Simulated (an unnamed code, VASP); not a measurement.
Two plane-wave programs on AlN

The input INCAR:

```
SYSTEM = AlN
ALGO = Normal
EDIFF = 1E-6
ENCUT = 520
GGA = CA
ISIF = 2
ISMEAR = 0
LASPH = .TRUE.
LCHARG = .TRUE.
LELF = .TRUE.
LREAL = .FALSE.
LVHAR = .TRUE.
LWAVE = .FALSE.
NBANDS = 16
NELM = 80
PREC = Accurate
SIGMA = 0.05
```

File KPOINTS:

```
k-points
0
G
  9 9 6
  0 0 0
```

POSCAR

```
AlN
1.0
    3.3030490248      0.0000000000      0.0000000000
   -1.6515245124      2.8605243654      0.0000000000
    0.0000000000      0.0000000000      4.1347231278
Al N
2 2
Direct
    0.3333333333      0.6666666667      0.7500000000
    0.6666666667      0.3333333333      0.2500000000
    0.3333333333      0.6666666667      0.2500000000
    0.6666666667      0.3333333333      0.7500000000
```

Input for the unnamed code:

```yaml
crystal:
  lattice:
    - [3.3030490248, 0.0, 0.0]
    - [-1.6515245124, 2.8605243654, 0.0]
    - [0.0, 0.0, 4.1347231278]
  atoms:
    - { symbol: Al, position: [0.3333333333, 0.6666666667, 0.75] }
    - { symbol: Al, position: [0.6666666667, 0.3333333333, 0.25] }
    - { symbol: "N", position: [0.3333333333, 0.6666666667, 0.25] }
    - { symbol: "N", position: [0.6666666667, 0.3333333333, 0.75] }
basis:
  ecutwfc: 520.0
kpoints:
  mp_grid: { grid: [9, 9, 6] }
hamiltonian:
  xc: lda
  pseudopotentials: { kind: paw, paw: { folder: soft_1 } }
scf:
  occupations: { method: gaussian, width: 0.05 }
output:
  forces: true
  stress: true
  eigenvalues: true
```

Change from the starting cell: mode 4 frozen in at +0.000 Å, equal normal strain along x, y and z +0.0083.

Alike in both runs: task single point; functional LDA; k mesh 9 × 9 × 6; occupations gaussian, width 0.05 eV; no spin polarisation.

|  | VASP | unnamed code |
| --- | --- | --- |
| version | VASP 6.6.1 | unnamed code |
| potentials or method | VASP PAW LDA potentials, release 64 (Al, N), cutoff 520 eV | scalar-relativistic, plane waves, PAW |
| valence electrons in the cell | 16 | 16 |

```tsv
	VASP	unnamed code	unnamed code less VASP
gap on the k mesh at the Fermi level (eV)	3.45	3.44	-0.009
least direct gap on the mesh (eV)	3.45	3.44	-0.009
pressure (GPa)	-4.8	-5.4	-0.54
traceless stress, the component that is largest in VASP (GPa)	0.42	0.56	+0.147
```

LDA's correlation is that of Perdew and Zunger in VASP and of Perdew and Wang (1992) in the unnamed code.

Time and hardware:

|  | unnamed code | VASP |
| --- | --- | --- |
| wall time | 0.63 s | not given |
| run on | 1 thread | 1 core |
| processor | AMD EPYC 9R45 (Zen 5) | Intel Xeon 6975P-C (Granite Rapids) |
| launch command | `dft run input.yaml --threads 1 --pin off --max-ram 2048MiB --backend cpu --events-out ev --progress --plain --runs-dir out` | `mpirun -np 1 vasp_std > vasp.out` |

Each run was timed once on a host shared with other jobs, which can slow it. A time includes anything else that the run computed. The unnamed code was a development build. These times show the scale of the cost.
